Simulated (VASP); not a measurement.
# TiO2 in VASP: single point with PBE

Aim: the single point of TiO2 with PBE.

Everything below comes from runs of VASP 6.6.1. Logs are shortened: lines on timing, memory, paths and dates and some standing lists are left out, and cuts for length are marked.

**1. The cell of the first run**

The cell holds a slab with vacuum, 3 atoms: a = 2.989 Å, b = 2.989 Å, c = 28.683 Å, α = 90.00°, β = 90.00°, γ = 120.00°.

**2. Single point, PBE**

INCAR reads:

```
SYSTEM = TiO2
ALGO = Normal ; DIPOL = 0.5 0.5 0.314
EDIFF = 1E-6 ; ENCUT = 520
GGA = PE ; GGA_COMPAT = .False.
IDIPOL = 3 ; ISIF = 2
ISMEAR = 0 ; LASPH = .True.
LCHARG = .False. ; LDIPOL = .True.
LREAL = .False. ; LWAVE = .False.
NBANDS = 19 ; NELM = 120
NELMDL = -8 ; PREC = Accurate
SIGMA = 0.1
```

KPOINTS reads:

```
k-points
0
Gamma
  6 6 1
  0 0 0
```

POSCAR reads:

```
TiO2
1.0
    2.9894972421      0.0000000000      0.0000000000
   -1.4947486211      2.5889805562      0.0000000000
    0.0000000000      0.0000000000     28.6826944000
Ti O
1 2
Direct
    0.3333333333      0.6666666667      0.3137780529
    0.6666666667      0.3333333333      0.3474121580
    0.0000000000      0.0000000000      0.2801439478
```

Potentials or basis: VASP PAW PBE potentials, release 64 (Ti_sv, O).

On the command line:

```sh
$ cat potpaw_PBE.64/Ti_sv/POTCAR potpaw_PBE.64/O/POTCAR > POTCAR
$ mpirun -np 1 vasp_std > vasp.out
```

OUTCAR:

```text
SYSTEM = TiO2
   EDIFF = 1E-6
   ENCUT = 520
   GGA = PE
   ISIF = 2
   ISMEAR = 0
   LASPH = .True.
   LREAL = .False.
   NELM = 120
   NELMDL = -8
   PREC = Accurate

 ion  position               nearest neighbor table
   1  0.333  0.667  0.314-   2 1.98   2 1.98   3 1.98   3 1.98   3 1.98   2 1.98
   2  0.667  0.333  0.347-   1 1.98   1 1.98   1 1.98
   3  0.000  0.000  0.280-   1 1.98   1 1.98   1 1.98

  LATTYP: Found a hexagonal cell.
 ALAT       =     2.9894972421
 C/A-ratio  =     9.5944876604

  Lattice vectors:

 A1 = (   2.9894972421,   0.0000000000,   0.0000000000)
 A2 = (  -1.4947486211,   2.5889805562,   0.0000000000)
 A3 = (   0.0000000000,   0.0000000000,  28.6826944000)

Analysis of symmetry for initial positions (statically):
=====================================================================
 Subroutine PRICEL returns:
 Original cell was already a primitive cell.

 Routine SETGRP: Setting up the symmetry group for a
 hexagonal supercell.

 Subroutine GETGRP returns: Found 12 space group operations
 (whereof  6 operations were pure point group operations)
 out of a pool of 24 trial point group operations.

The static configuration has the point symmetry C_3v.
 The point group associated with its full space group is D_3d.

Analysis of symmetry for dynamics (positions and initial velocities):
=====================================================================
 Subroutine PRICEL returns:
 Original cell was already a primitive cell.

 Routine SETGRP: Setting up the symmetry group for a
 hexagonal supercell.

 Subroutine GETGRP returns: Found 12 space group operations
 (whereof  6 operations were pure point group operations)
 out of a pool of 24 trial point group operations.

The dynamic configuration has the point symmetry C_3v.
 The point group associated with its full space group is D_3d.

 Subroutine INISYM returns: Found 12 space group operations
 (whereof  6 operations are pure point group operations),
 and found     1 'primitive' translations

----------------------------------------------------------------------------------------

                                     Primitive cell

  volume of cell :     221.9969

  direct lattice vectors                    reciprocal lattice vectors
     2.989497242  0.000000000  0.000000000     0.334504406  0.193126209  0.000000000
    -1.494748621  2.588980556  0.000000000     0.000000000  0.386252418  0.000000000
     0.000000000  0.000000000 28.682694400     0.000000000  0.000000000  0.034864228

  length of vectors
     2.989497242  2.989497242 28.682694400     0.386252418  0.386252418  0.034864228

  position of ions in fractional coordinates (direct lattice)
     0.333333333  0.666666667  0.313778053
     0.666666667  0.333333333  0.347412158
     0.000000000  0.000000000  0.280143948

  ion indices of the primitive-cell ions
   primitive index   ion index
                 1           1
                 2           2
                 3           3

----------------------------------------------------------------------------------------

 KPOINTS: k-points

Automatic generation of k-mesh.
 Grid dimensions read from file:
 generate k-points for:    6    6    1

 Generating k-lattice:

  Cartesian coordinates                     Fractional coordinates (reciprocal lattice)
     0.055750734  0.032187702  0.000000000     0.166666667  0.000000000  0.000000000
     0.000000000  0.064375403  0.000000000     0.000000000  0.166666667  0.000000000
     0.000000000  0.000000000  0.034864228     0.000000000  0.000000000  1.000000000

  Length of vectors
     0.064375403  0.064375403  0.034864228

  Shift w.r.t. Gamma in fractional coordinates (k-lattice)
     0.000000000  0.000000000  0.000000000

 Subroutine IBZKPT returns following result:
 ===========================================

 Found      7 irreducible k-points:

 Following reciprocal coordinates:
            Coordinates               Weight
  0.000000  0.000000  0.000000      1.000000
  0.166667  0.000000  0.000000      6.000000
  0.333333  0.000000  0.000000      6.000000
  0.500000  0.000000  0.000000      3.000000
  0.166667  0.166667  0.000000      6.000000
  0.333333  0.166667  0.000000     12.000000
  0.333333  0.333333  0.000000      2.000000
   k-points           NKPTS =      7   k-points in BZ     NKDIM =      7   number of bands    NBANDS=     19
   number of dos      NEDOS =    301   number of ions     NIONS =      3
   total plane-waves  NPLWV = 124416
   dimension x,y,z NGX =    24 NGY =   24 NGZ =  216
   dimension x,y,z NGXF=    48 NGYF=   48 NGZF=  432
   ions per type =               1   2
   NGX,Y,Z   is equivalent  to a cutoff of  13.35, 13.35, 12.52 a.u.
   NGXF,Y,Z  is equivalent  to a cutoff of  26.69, 26.69, 25.04 a.u.
 SYSTEM =  TiO2
   PREC   = accura    normal or accurate (medium, high low for compatibility)
   ISTART =      0    job   : 0-new  1-cont  2-samecut
   ICHARG =      2    charge: 1-file 2-atom 10-const
   ISPIN  =      1    spin polarized calculation?
   LNONCOLLINEAR =      F non collinear calculations
   LSORBIT =      F    spin-orbit coupling
   LASPH  =      T    aspherical Exc in radial PAW
   ENCUT  =  520.0 eV  38.22 Ry    6.18 a.u.   5.56  5.56 53.33*2*pi/ulx,y,z
   NELM   =    120;   NELMIN=  2; NELMDL= -8     # of ELM steps
   EDIFF  = 0.1E-05   stopping-criterion for ELM
   LREAL  =      F    real-space projection
   EDIFFG = 0.1E-04   stopping-criterion for IOM
   NSW    =      0    number of steps for IOM
   IBRION =     -1    ionic relax: 0-MD 1-quasi-New 2-CG
   NFREE  =      0    steps in history (QN), initial steepest desc. (CG)
   ISIF   =      2    stress and relaxation
   ISYM   =      2    0-nonsym 1-usesym 2-fastsym
   POTIM  = 0.5000    time-step for ionic-motion
   TEBEG  =    0.0;   TEEND  =   0.0 temperature during run
   PSTRESS=    0.0 pullay stress
   NELECT =      24.0000    total number of electrons
   NUPDOWN=      -1.0000    fix difference up-down
   EMIN   =  10.00;   EMAX   =-10.00  energy-range for DOS
   EFERMI =   0.00;   METHOD = LEGACY
   ISMEAR =     0;   SIGMA  =   0.10  broadening in eV -4-tet -1-fermi 0-gaus
   EFERMI_NEDOS =   21; number of points for ismear=-14 and -15
   IALGO  =     38    algorithm
   IMIX   =      4    mixing-type and parameters
     AMIX     =   0.40;   BMIX     =  1.00
     AMIX_MAG =   1.60;   BMIX_MAG =  1.00
  volume/ion in A,a.u.               =      74.00       499.37
  Fermi-wavevector in a.u.,A,eV,Ry     =   0.779883  1.473766  8.275308  0.608218
  Thomas-Fermi vector in A             =   1.883080
   LORBIT       =      0    0 simple, 1 ext, 2 COOP (PROOUT), +10 PAW based schemes
   GGA     = PE    functional components
   LHFCALC =     F    Hartree Fock is set to
   AEXX    =    0.0000 exact exchange contribution
   IVDW    =     0    specifies the selected vdW correction
   LEPSILON=     F    determine dielectric tensor
   LRPA    =     F    only Hartree local field effects (RPA)
 non-spin polarized calculation
 Gauss-broadening in eV      SIGMA  =   0.10
  energy-cutoff  :      520.00
  volume of cell :      222.00
 maximum number of plane-waves:      6071
 NGX is ok and might be reduce to    24
   NGX = 11   NGY = 11   NGZ =107

 dipolmoment           0.000000      0.000000     -0.000008 electrons x Angstroem

 number of electron      24.0000010 magnetization

 dipolmoment           0.000000      0.000000      0.000004 electrons x Angstroem

 Free energy of the ion-electron system (eV)
  ---------------------------------------------------
  ext. energy  EPLUGINS =         0.00000000
  ---------------------------------------------------
  free energy    TOTEN  =       -26.49622261 eV

  energy without entropy =      -26.49622261  energy(sigma->0) =      -26.49622261

 E-fermi :  -5.9548     XC(G=0):  -2.0012

 val. band max:       -6.5592464540   @ k =   0.1667   0.1667   0.0000
 cond. band min:      -3.8598480079   @ k =   0.0000   0.0000   0.0000
 fundamental gap:      2.6993984462
 Fermi energy:        -5.9548418191

 k-point     1 :       0.0000    0.0000    0.0000
  band No.  band energies     occupation
      1     -62.9105      2.00000
      2     -39.1741      2.00000
      3     -38.8921      2.00000
      4     -38.8921      2.00000
      5     -23.9627      2.00000
      6     -22.1940      2.00000
      7     -10.1712      2.00000
      8     -10.1675      2.00000
      9     -10.1675      2.00000
     10      -7.1927      2.00000
     11      -6.7281      2.00000
     12      -6.7281      2.00000
     13      -3.8598      0.00000
     14      -3.8598      0.00000
     15      -2.1524      0.00000
     16       0.3214      0.00000
     17       0.3214      0.00000
     18       0.8789      0.00000
     19       1.3629      0.00000

 k-point     2 :       0.1667    0.0000    0.0000
  band No.  band energies     occupation
      1     -62.8930      2.00000
      2     -39.1431      2.00000
      3     -39.0406      2.00000
      4     -38.9201      2.00000
      5     -23.6273      2.00000
      6     -22.3631      2.00000
      7     -10.2828      2.00000
      8      -9.9018      2.00000
      9      -9.8093      2.00000
     10      -7.8813      2.00000
     11      -7.2209      2.00000
     12      -6.7353      2.00000
     13      -3.5881      0.00000
     14      -3.3331      0.00000
     15      -2.2722      0.00000
     16      -0.3745      0.00000
     17       0.1771      0.00000
     18       1.6352      0.00000
     19       2.0235      0.00000

 k-point     3 :       0.3333    0.0000    0.0000
  band No.  band energies     occupation
      1     -62.8577      2.00000
      2     -39.3304      2.00000
      3     -39.0761      2.00000
      4     -38.9758      2.00000
      5     -23.0737      2.00000
      6     -22.5454      2.00000
      7     -10.4875      2.00000
      8      -9.4928      2.00000
      9      -9.4430      2.00000
     10      -8.5372      2.00000
     11      -7.7320      2.00000
     12      -6.7456      2.00000
     13      -3.4421      0.00000
     14      -2.8436      0.00000
     15      -2.6203      0.00000
     16      -0.5938      0.00000
     17       0.1101      0.00000
     18       3.4638      0.00000
     19       3.7023      0.00000

 k-point     4 :       0.5000    0.0000    0.0000
  band No.  band energies     occupation
      1     -62.8399      2.00000
      2     -39.4687      2.00000
      3     -39.0436      2.00000
      4     -39.0034      2.00000
      5     -23.0724      2.00000
      6     -22.3354      2.00000
      7     -11.0079      2.00000
      8      -9.3228      2.00000
      9      -9.0883      2.00000
     10      -8.2203      2.00000
     11      -7.7541      2.00000
     12      -7.1849      2.00000
     13      -3.6090      0.00000
     14      -2.8249      0.00000
     15      -2.7554      0.00000
     16      -0.2515      0.00000
     17       0.2061      0.00000
     18       5.5788      0.00000
     19       6.0046      0.00000

 k-point     5 :       0.1667    0.1667    0.0000
  band No.  band energies     occupation
      1     -62.8665      2.00000
      2     -39.2290      2.00000
      3     -39.0972      2.00000
      4     -38.9895      2.00000
      5     -23.1274      2.00000
      6     -22.5909      2.00000
      7     -10.1924      2.00000
      8      -9.7713      2.00000
      9      -9.3797      2.00000
     10      -8.4537      2.00000
     11      -8.0425      2.00000
     12      -6.5592      2.00000
     13      -3.1607      0.00000
     14      -3.0294      0.00000
     15      -2.5588      0.00000
     16      -0.5101      0.00000
     17      -0.2241      0.00000
     18       2.9724      0.00000
     19       3.1386      0.00000

 k-point     6 :       0.3333    0.1667    0.0000
  band No.  band energies     occupation
      1     -62.8399      2.00000
      2     -39.3916      2.00000
      3     -39.0870      2.00000
      4     -39.0425      2.00000
      5     -22.8927      2.00000
      6     -22.5203      2.00000
      7     -10.5021      2.00000
      8      -9.8340      2.00000
      9      -8.8610      2.00000
     10      -8.2796      2.00000
     11      -8.1558      2.00000
     12      -7.1074      2.00000
     13      -3.4281      0.00000
     14      -2.7775      0.00000
     15      -2.6831      0.00000
     16      -0.3316      0.00000
     17      -0.1328      0.00000
     18       5.1558      0.00000
     19       5.3030      0.00000

 k-point     7 :       0.3333    0.3333    0.0000
  band No.  band energies     occupation
      1     -62.8311      2.00000
      2     -39.2815      2.00000
      3     -39.2815      2.00000
      4     -39.0301      2.00000
      5     -22.6537      2.00000
      6     -22.6537      2.00000
      7     -10.0230      2.00000
      8     -10.0230      2.00000
      9      -9.3191      2.00000
     10      -7.9666      2.00000
     11      -7.9666      2.00000
     12      -7.6156      2.00000
     13      -3.6532      0.00000
     14      -2.5812      0.00000
     15      -2.5812      0.00000
     16      -0.2910      0.00000
     17      -0.2910      0.00000
     18       7.1437      0.00000
     19       7.5392      0.00000

------------------------ aborting loop because EDIFF is reached ----------------------------------------

 vacuum level on the upper side and lower side of the slab       (xc-potential included)        -0.008        -0.008

  FORCE on cell =-STRESS in cart. coord.  units (eV):
  Direction    XX          YY          ZZ          XY          YZ          ZX
  --------------------------------------------------------------------------------------
  -------------------------------------------------------------------------------------
  Total        0.1925220      0.1925220      0.0635937     -0.0000000      0.0000000     -0.0000000
  in kB        1.3894538      1.3894538      0.4589629     -0.0000000      0.0000000     -0.0000000
  external PRESSURE =       1.0792902 kB  Pullay stress =       0.0000000 kB

 VOLUME and BASIS-vectors are now :
 -----------------------------------------------------------------------------
  energy-cutoff  :      520.00
  volume of cell :      222.00
      direct lattice vectors                 reciprocal lattice vectors
     2.989497242  0.000000000  0.000000000     0.334504406  0.193126209  0.000000000
    -1.494748621  2.588980556  0.000000000     0.000000000  0.386252418  0.000000000
     0.000000000  0.000000000 28.682694400     0.000000000  0.000000000  0.034864228

 POSITION                                       TOTAL-FORCE (eV/Angst)
 -----------------------------------------------------------------------------------
     -0.00000      1.72599      9.00000         0.000000      0.000000      0.000000
      1.49475      0.86299      9.96472         0.000000     -0.000000      0.059446
      0.00000      0.00000      8.03528        -0.000000      0.000000     -0.059446
 -----------------------------------------------------------------------------------
    total drift:                                0.000000     -0.000000      0.000106

  FREE ENERGIE OF THE ION-ELECTRON SYSTEM (eV)
  ---------------------------------------------------
  free  energy   TOTEN  =       -26.4962226111 eV

  energy  without entropy=      -26.4962226111  energy(sigma->0) =      -26.49622261

 vacuum level on the upper side and lower side of the slab         1.747         1.747
```

Wall time 2.4 min (1 thread of Intel Xeon 8259CL, shared host); peak memory 0.34 GiB.

Results:

```
Free energy            : -26.4962 eV
Largest force          : 0.059 eV/Å
Band gap on the k mesh : 2.70 eV (least direct gap 2.87 eV)
```

Forces on the atoms (eV/Å):
```
Ti   0.000  0.000  0.000
O    0.000  0.000  0.059
O    0.000  0.000 -0.059
```

Levels at points of the mesh, in eV from the valence-band top:
```csv
k point,band 10,band 11,band 12,band 13,band 14,band 15
"(0.00, 0.00, 0.00)",-0.63,-0.17,-0.17,2.70,2.70,4.41
"(0.50, 0.00, 0.00)",-1.66,-1.19,-0.63,2.95,3.73,3.80
```
